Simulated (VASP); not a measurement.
Write the native input for VASP 6.6.1 that does the following.

- Task: single point
- Functional: PBE
- Potentials or basis: VASP PAW PBE potentials, release 64 (Cd, Te)
- Cutoff: 500 eV
- k mesh: 4 × 4 × 3
- Occupations: gaussian, width 0.2 eV
- Spin: no spin polarisation
- Dipole correction: no
- Further INCAR settings: ALGO = Normal; EDIFF = 1e-06; NBANDS = 32

The structure of Cd3Te2 lies in POSCAR:

```
Cd3Te2
1.0
    3.1497375900     -4.8539360165      0.0000000000
    3.1497375900      4.8539360165      0.0000000000
    0.0000000000      0.0000000000      8.5359350881
Cd Te
3 2
Direct
    0.0000000000      0.0000000000      0.8329508419
    0.0000000000      0.0000000000      0.1670491581
    0.0000000000      0.0000000000      0.5000000000
    0.0000000000      0.5000000000      0.5000000000
    0.5000000000      0.0000000000      0.5000000000
```

The cell was generated, and may not be a known phase.

One way to write it, as run:

INCAR

```
SYSTEM = Cd3Te2
PREC     = Accurate       ! precision mode
ENCUT    = 500            ! plane-wave cutoff, eV
EDIFF    = 1E-6           ! SCF threshold, eV
ISMEAR   = 0              ! smearing method
SIGMA    = 0.2            ! smearing width, eV
LREAL    = .False.        ! projectors in reciprocal space
LASPH    = .True.         ! aspherical terms in the spheres
NELM     = 120            ! most SCF steps
ALGO     = Normal         ! electronic algorithm
ISIF     = 2              ! what is computed and relaxed
LWAVE    = .False.        ! write WAVECAR
LCHARG   = .True.         ! write CHGCAR
GGA      = PE             ! functional
LELF     = .True.         ! ELF
LVHAR    = .True.       
NBANDS   = 32             ! bands
GGA_COMPAT= .False.
```

KPOINTS

```
Automatic mesh
0
Gamma
  4 4 3
  0 0 0
```

Potentials or basis: VASP PAW PBE potentials, release 64 (Cd, Te).

Launch:

```sh
$ cat potpaw_PBE.64/Cd/POTCAR potpaw_PBE.64/Te/POTCAR > POTCAR
$ mpirun -np 1 vasp_std > vasp.out
```

It gave:

```json
{
  "Pressure": "0.5 GPa",
  "Largest force": "0.007 eV/Å",
  "Band gap on the k mesh": "zero (bands 24 and 25 overlap by 0.67 eV)"
}
```

Caveat: semilocal functionals underestimate gaps, and a narrow one can read as zero; spin-orbit coupling is left out, which moves the levels of the heavy elements.

It took 3 min on 1 thread of Intel Xeon 8481C, with other jobs on the host, peak memory 0.37 GiB.
